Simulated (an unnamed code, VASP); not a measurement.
# Os in VASP and in the unnamed code

File INCAR:

```
ALGO = Normal
EDIFF = 1E-6
ENCUT = 600
GGA = PE
GGA_COMPAT = F
ISIF = 2
ISMEAR = 0
LASPH = T
LCHARG = F
LREAL = F
LWAVE = F
NBANDS = 15
NELM = 120
PREC = Accurate
SIGMA = 0.15
```

File KPOINTS:

```
k-points
0
Gamma
  18 18 12
```

POSCAR

```
Os
1.0
    2.7340999755      0.0000000000      0.0000000000
   -1.3670499878      2.3678000353      0.0000000000
    0.0000000000      0.0000000000      4.3197000000
Os
2
Direct
    0.3016583613      0.6033167225      0.2152753663
    0.6666666667      0.3333333333      0.7500000000
```

Input for the unnamed code:

```yaml
crystal:
  lattice:
    - [2.7340999755, 0.0, 0.0]
    - [-1.3670499878, 2.3678000353, 0.0]
    - [0.0, 0.0, 4.3197]
  atoms:
    - { symbol: Os, position: [0.3016583613, 0.6033167225, 0.2152753663] }
    - { symbol: Os, position: [0.6666666667, 0.3333333333, 0.75] }
basis:
  ecutwfc: 420
kpoints:
  mp_grid: { grid: [18, 18, 12] }
hamiltonian:
  xc: pbe
scf:
  occupations: { method: gaussian, width: 0.15 }
output:
  forces: true
  stress: true
  eigenvalues: true
```

Alike in both runs: task single point; functional PBE; k mesh 18 × 18 × 12; occupations gaussian, width 0.15 eV; no spin polarisation.

|  | VASP | unnamed code |
| --- | --- | --- |
| version | VASP 6.6.1 | unnamed code |
| potentials or method | VASP PAW PBE potentials, release 64 (Os) | scalar-relativistic, plane waves, PAW |
| plane-wave cutoff (eV) | 600 | 420 |
| valence electrons in the cell | 16 | 32 |

The unnamed code gave:

| Item | Value |
| --- | --- |
| gap on the k mesh at the Fermi level (eV) | none |
| pressure (GPa) | 15.7 |
| traceless stress, the component that is largest in VASP (GPa) | -7.51 |
| rms of the force components (eV/Å) | 1.877 |

Task: Estimate VASP's values.

Result: gap on the k mesh at the Fermi level (eV): none; pressure (GPa): 16.0; traceless stress, the component that is largest in VASP (GPa): -7.37; rms of the force components (eV/Å): 1.861.

Atom by atom the forces differ by 0.016 eV/Å (rms over components). A gap of «none» marks a metal or a gap that the smearing closes. The functional is the same, so the differences come from potentials, cutoffs and numerics. VASP's potentials hold 16 valence electrons a cell and the unnamed code's 32, so a difference there can come from the potentials and not from the codes.

Neither program's run includes spin-orbit coupling.

Time and hardware:

- unnamed code: 23 s of wall time on 1 thread of an Arm Neoverse V1, started by `dft run input.yaml --threads 1 --pin off --max-ram 2560MiB --backend cpu --events-out ev --progress --plain --runs-dir out`.

Each run was timed once on a host shared with other jobs, which can slow it. A time includes anything else that the run computed. The unnamed code was a development build.
